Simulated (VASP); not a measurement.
# CdInS2 (P-3m1) in VASP: single point with r2SCAN

Aim: the single point of CdInS2 with r2SCAN.

Everything below comes from runs of VASP 6.6.1. Logs are shortened: lines on timing, memory, paths and dates and some standing lists are left out, and cuts for length are marked.

**1. The cell of the first run**

It takes space group P-3m1 (No. 164, trigonal). Conventional cell: a = 3.869 Å, b = 3.869 Å, c = 6.811 Å, α = 90.00°, β = 90.00°, γ = 120.00°. In (site symmetry -3m) has 6 S at 2.83 Å and 2 Cd at 3.41 Å within 3.7 Å. Cd (site symmetry -3m) has 6 S at 2.79 Å and 2 In at 3.41 Å within 3.7 Å. S (site symmetry 3m) has 3 Cd at 2.79 Å and 3 In at 2.83 Å within 3.7 Å.

**2. Single point, r2SCAN**

Input file POSCAR:

```
CdInS2
1.0
    3.8694961422      0.0000000000      0.0000000000
   -1.9347480711      3.3510819590      0.0000000000
    0.0000000000      0.0000000000      6.8105290000
In Cd S
1 1 2
Direct
    0.0000000000      0.0000000000      0.5000000000
    0.0000000000      0.0000000000      0.0000000000
    0.3333333333      0.6666666667      0.2449510000
    0.6666666667      0.3333333333      0.7550490000
```

Input file INCAR.step1:

```
ALGO = Normal ; EDIFF = 1E-5
ENCUT = 550 ; GGA = PE
GGA_COMPAT = False ; ISMEAR = -1
LASPH = True ; LCHARG = False
LREAL = False ; LWAVE = True
NBANDS = 26 ; NELM = 120
PREC = Accurate ; SIGMA = 0.05
```

Input file INCAR.step2:

```
ALGO = Normal ; EDIFF = 1E-6
ENCUT = 550 ; GGA_COMPAT = False
ISIF = 2 ; ISMEAR = -1
ISTART = 1 ; LASPH = True
LCHARG = True ; LELF = True
LMIXTAU = True ; LREAL = False
LVHAR = True ; LWAVE = False
METAGGA = R2SCAN ; NBANDS = 26
NELM = 120 ; PREC = Accurate
SIGMA = 0.05
```

Input file KPOINTS:

```
k-points
0
Gamma
  8 8 4
```

Potentials or basis: VASP PAW PBE potentials, release 64 (In_d, Cd, S).

Launch:

```console
$ cat potpaw_PBE.64/In_d/POTCAR potpaw_PBE.64/Cd/POTCAR potpaw_PBE.64/S/POTCAR > POTCAR
$ cp INCAR.step1 INCAR
$ mpirun -np 1 vasp_std > vasp.out
$ cp INCAR.step2 INCAR
$ mpirun -np 1 vasp_std > vasp.out
```

OUTCAR:

```text
EDIFF = 1E-6
   ENCUT = 550
   ISIF = 2
   ISMEAR = -1
   ISTART = 1
   LASPH = True
   LREAL = False
   METAGGA = R2SCAN
   NELM = 120
   PREC = Accurate

 ion  position               nearest neighbor table
   1  0.000  0.000  0.500-   3 2.83   4 2.83   4 2.83   3 2.83   4 2.83   3 2.83   2 3.41   2 3.41

   2  0.000  0.000  0.000-   3 2.79   4 2.79   4 2.79   3 2.79   4 2.79   3 2.79   1 3.41   1 3.41

   3  0.333  0.667  0.245-   2 2.79   2 2.79   2 2.79   1 2.83   1 2.83   1 2.83
   4  0.667  0.333  0.755-   2 2.79   2 2.79   2 2.79   1 2.83   1 2.83   1 2.83

  LATTYP: Found a hexagonal cell.
 ALAT       =     3.8694961422
 C/A-ratio  =     1.7600557669

  Lattice vectors:

 A1 = (   3.8694961422,   0.0000000000,   0.0000000000)
 A2 = (  -1.9347480711,   3.3510819590,   0.0000000000)
 A3 = (   0.0000000000,   0.0000000000,   6.8105290000)

Analysis of symmetry for initial positions (statically):
=====================================================================
 Subroutine PRICEL returns:
 Original cell was already a primitive cell.

 Routine SETGRP: Setting up the symmetry group for a
 hexagonal supercell.

 Subroutine GETGRP returns: Found 12 space group operations
 (whereof 12 operations were pure point group operations)
 out of a pool of 24 trial point group operations.

The static configuration has the point symmetry D_3d.

Analysis of symmetry for dynamics (positions and initial velocities):
=====================================================================
 Subroutine PRICEL returns:
 Original cell was already a primitive cell.

 Routine SETGRP: Setting up the symmetry group for a
 hexagonal supercell.

 Subroutine GETGRP returns: Found 12 space group operations
 (whereof 12 operations were pure point group operations)
 out of a pool of 24 trial point group operations.

The dynamic configuration has the point symmetry D_3d.

 Subroutine INISYM returns: Found 12 space group operations
 (whereof 12 operations are pure point group operations),
 and found     1 'primitive' translations

----------------------------------------------------------------------------------------

                                     Primitive cell

  volume of cell :      88.3121

  direct lattice vectors                    reciprocal lattice vectors
     3.869496142  0.000000000  0.000000000     0.258431580  0.149205542  0.000000000
    -1.934748071  3.351081959  0.000000000     0.000000000  0.298411084  0.000000000
     0.000000000  0.000000000  6.810529000     0.000000000  0.000000000  0.146831472

  length of vectors
     3.869496142  3.869496142  6.810529000     0.298411084  0.298411084  0.146831472

  position of ions in fractional coordinates (direct lattice)
     0.000000000  0.000000000  0.500000000
     0.000000000  0.000000000  0.000000000
     0.333333333  0.666666667  0.244951000
     0.666666667  0.333333333  0.755049000

  ion indices of the primitive-cell ions
   primitive index   ion index
                 1           1
                 2           2
                 3           3
                 4           4

----------------------------------------------------------------------------------------

 KPOINTS: k-points

Automatic generation of k-mesh.
 Grid dimensions read from file:
 generate k-points for:    8    8    4

 Generating k-lattice:

  Cartesian coordinates                     Fractional coordinates (reciprocal lattice)
     0.032303947  0.018650693  0.000000000     0.125000000  0.000000000  0.000000000
     0.000000000  0.037301386  0.000000000     0.000000000  0.125000000  0.000000000
     0.000000000  0.000000000  0.036707868     0.000000000  0.000000000  0.250000000

  Length of vectors
     0.037301386  0.037301386  0.036707868

  Shift w.r.t. Gamma in fractional coordinates (k-lattice)
     0.000000000  0.000000000  0.000000000

 Subroutine IBZKPT returns following result:
 ===========================================

 Found     35 irreducible k-points:

 Following reciprocal coordinates:
            Coordinates               Weight
  0.000000  0.000000  0.000000      1.000000
  0.125000  0.000000  0.000000      6.000000
  0.250000  0.000000  0.000000      6.000000
  0.375000  0.000000  0.000000      6.000000
  0.500000  0.000000  0.000000      3.000000
  0.125000  0.125000  0.000000      6.000000
[... 16 lines left out ...]
 -0.125000  0.500000  0.250000     12.000000
  0.250000  0.250000  0.250000     12.000000
 [... further k-points ...]
   k-points           NKPTS =     35   k-points in BZ     NKDIM =     35   number of bands    NBANDS=     26
   number of dos      NEDOS =    301   number of ions     NIONS =      4
   total plane-waves  NPLWV =  48600
   dimension x,y,z NGX =    30 NGY =   30 NGZ =   54
   dimension x,y,z NGXF=    60 NGYF=   60 NGZF=  108
   ions per type =               1   1   2
   NGX,Y,Z   is equivalent  to a cutoff of  12.89, 12.89, 13.18 a.u.
   NGXF,Y,Z  is equivalent  to a cutoff of  25.78, 25.78, 26.36 a.u.
 SYSTEM =  unknown system
   PREC   = accura    normal or accurate (medium, high low for compatibility)
   ISTART =      1    job   : 0-new  1-cont  2-samecut
   ICHARG =      0    charge: 1-file 2-atom 10-const
   ISPIN  =      1    spin polarized calculation?
   LNONCOLLINEAR =      F non collinear calculations
   LSORBIT =      F    spin-orbit coupling
   LASPH  =      T    aspherical Exc in radial PAW
   ENCUT  =  550.0 eV  40.42 Ry    6.36 a.u.   7.40  7.40 13.02*2*pi/ulx,y,z
   NELM   =    120;   NELMIN=  2; NELMDL=  0     # of ELM steps
   EDIFF  = 0.1E-05   stopping-criterion for ELM
   LREAL  =      F    real-space projection
   EDIFFG = 0.1E-04   stopping-criterion for IOM
   NSW    =      0    number of steps for IOM
   IBRION =     -1    ionic relax: 0-MD 1-quasi-New 2-CG
   NFREE  =      0    steps in history (QN), initial steepest desc. (CG)
   ISIF   =      2    stress and relaxation
   ISYM   =      2    0-nonsym 1-usesym 2-fastsym
   POTIM  = 0.5000    time-step for ionic-motion
   TEBEG  =    0.0;   TEEND  =   0.0 temperature during run
   PSTRESS=    0.0 pullay stress
   NELECT =      37.0000    total number of electrons
   NUPDOWN=      -1.0000    fix difference up-down
   EMIN   =  10.00;   EMAX   =-10.00  energy-range for DOS
   EFERMI =   0.00;   METHOD = LEGACY
   ISMEAR =    -1;   SIGMA  =   0.05  broadening in eV -4-tet -1-fermi 0-gaus
   EFERMI_NEDOS =   21; number of points for ismear=-14 and -15
   IALGO  =     38    algorithm
   IMIX   =      4    mixing-type and parameters
     AMIX     =   0.40;   BMIX     =  1.00
     AMIX_MAG =   1.60;   BMIX_MAG =  1.00
  volume/ion in A,a.u.               =      22.08       148.99
  Fermi-wavevector in a.u.,A,eV,Ry     =   1.224998  2.314910 20.417169  1.500620
  Thomas-Fermi vector in A             =   2.360052
   LORBIT       =      0    0 simple, 1 ext, 2 COOP (PROOUT), +10 PAW based schemes
   METAGGA = R2SCAN    functional components
   LHFCALC =     F    Hartree Fock is set to
   AEXX    =    0.0000 exact exchange contribution
   IVDW    =     0    specifies the selected vdW correction
   LEPSILON=     F    determine dielectric tensor
   LRPA    =     F    only Hartree local field effects (RPA)
 non-spin polarized calculation
  energy-cutoff  :      550.00
  volume of cell :       88.31
 maximum number of plane-waves:      2618
 NGX is ok and might be reduce to    30

 number of electron      37.0000009 magnetization

 Free energy of the ion-electron system (eV)
  ---------------------------------------------------
  ext. energy  EPLUGINS =         0.00000000
  ---------------------------------------------------
  free energy    TOTEN  =       -60.83321851 eV

  energy without entropy =      -60.82591055  energy(sigma->0) =      -60.82956453

 E-fermi :   5.3588     XC(G=0): -10.6348

 val. band max:        5.2363590445   @ k =   0.0000   0.3750   0.2500
 cond. band min:       5.4078898633   @ k =   0.2500   0.1250   0.2500
 fundamental gap:      0.1715308188
 Fermi energy:         5.3588495625

 k-point     1 :       0.0000    0.0000    0.0000
  band No.  band energies     occupation
      1     -10.1101      2.00000
      2     -10.1090      2.00000
      3     -10.1090      2.00000
      4     -10.0371      2.00000
      5     -10.0371      2.00000
      6      -9.4300      2.00000
[... 18 lines left out ...]
     25      12.6172      0.00000
     26      12.6172      0.00000

 k-point     2 :       0.1250    0.0000    0.0000
  band No.  band energies     occupation
      1     -10.1596      2.00000
      2     -10.1014      2.00000
      3     -10.0989      2.00000
      4     -10.0509      2.00000
      5     -10.0360      2.00000
      6      -9.3114      2.00000
[... 18 lines left out ...]
     25      12.0166      0.00000
     26      12.2627      0.00000

 k-point     3 :       0.2500    0.0000    0.0000
  band No.  band energies     occupation
      1     -10.2803      2.00000
      2     -10.0880      2.00000
      3     -10.0836      2.00000
      4     -10.0574      2.00000
      5     -10.0238      2.00000
      6      -8.9838      2.00000
[... 18 lines left out ...]
     25      11.4306      0.00000
     26      12.5277      0.00000

 k-point     4 :       0.3750    0.0000    0.0000
  band No.  band energies     occupation
      1     -10.3838      2.00000
      2     -10.0923      2.00000
      3     -10.0813      2.00000
      4     -10.0426      2.00000
      5      -9.9981      2.00000
      6      -8.5720      2.00000
[... 18 lines left out ...]
     25      11.8377      0.00000
     26      13.8095      0.00000
[... 496 lines left out ...]
      1     -10.3894      2.00000
      2     -10.1216      2.00000
      3     -10.0839      2.00000
      4     -10.0360      2.00000
      5      -9.9985      2.00000
      6      -8.3370      2.00000
[... 18 lines left out ...]
     25      11.8019      0.00000
     26      12.6659      0.00000

 k-point    23 :      -0.1250    0.5000    0.2500
  band No.  band energies     occupation
      1     -10.3866      2.00000
      2     -10.1222      2.00000
      3     -10.0838      2.00000
      4     -10.0361      2.00000
      5      -9.9986      2.00000
      6      -8.3980      2.00000
[... 18 lines left out ...]
     25      11.7981      0.00000
     26      12.7902      0.00000

 k-point    24 :       0.2500    0.2500    0.2500
  band No.  band energies     occupation
      1     -10.3417      2.00000
      2     -10.1777      2.00000
      3     -10.0581      2.00000
      4     -10.0540      2.00000
      5     -10.0097      2.00000
      6      -8.3231      2.00000
[... 18 lines left out ...]
     25      11.9806      0.00000
     26      12.1443      0.00000

 [... further k-points ...]

------------------------ aborting loop because EDIFF is reached ----------------------------------------

  FORCE on cell =-STRESS in cart. coord.  units (eV):
  Direction    XX          YY          ZZ          XY          YZ          ZX
  --------------------------------------------------------------------------------------
  -------------------------------------------------------------------------------------
  Total       -0.9809040     -0.9809040     -0.9024583      0.0000000     -0.0000000      0.0000000
  in kB      -17.7957700    -17.7957700    -16.3725913      0.0000000     -0.0000000      0.0000000
  external PRESSURE =     -17.3213771 kB  Pullay stress =       0.0000000 kB

 VOLUME and BASIS-vectors are now :
 -----------------------------------------------------------------------------
  energy-cutoff  :      550.00
  volume of cell :       88.31
      direct lattice vectors                 reciprocal lattice vectors
     3.869496142  0.000000000  0.000000000     0.258431580  0.149205542  0.000000000
    -1.934748071  3.351081959  0.000000000     0.000000000  0.298411084  0.000000000
     0.000000000  0.000000000  6.810529000     0.000000000  0.000000000  0.146831472

 POSITION                                       TOTAL-FORCE (eV/Angst)
 -----------------------------------------------------------------------------------
      0.00000      0.00000      3.40526        -0.000000      0.000000      0.000000
      0.00000      0.00000      0.00000        -0.000000      0.000000      0.000000
     -0.00000      2.23405      1.66825         0.000000      0.000000     -0.007945
      1.93475      1.11703      5.14228        -0.000000      0.000000      0.007945
 -----------------------------------------------------------------------------------
    total drift:                                0.000000     -0.000000      0.000000

  FREE ENERGIE OF THE ION-ELECTRON SYSTEM (eV)
  ---------------------------------------------------
  free  energy   TOTEN  =       -60.8332185147 eV

  energy  without entropy=      -60.8259105547  energy(sigma->0) =      -60.82956453
```

Run time: 4.8 min. Hardware: 1 thread of Intel Xeon 8481C, shared host; peak memory 0.28 GiB.

Results:

```
Free energy            : -60.8332 eV
Pressure               : -1.7 GPa
Largest force          : 0.008 eV/Å
Band gap on the k mesh : zero (an odd number of electrons rules out a gap without spin polarisation)
```

Forces in eV/Å, atoms in the order of the input:
```
In   0.000  0.000  0.000
Cd   0.000  0.000  0.000
S    0.000  0.000 -0.008
S    0.000  0.000  0.008
```

Stress tensor (GPa, compression positive):
```
-1.78  0.00  0.00
 0.00 -1.78  0.00
 0.00  0.00 -1.64
```

Caveat: the PAW data sets were made with another functional, which shifts forces and pressure a little; spin-orbit coupling is left out, which moves the levels of the heavy elements; an odd number of electrons without spin polarisation forces a metal; a magnetic or distorted state may lie lower.

The gap in the log of VASP goes by the Fermi energy; the results here count the filled bands.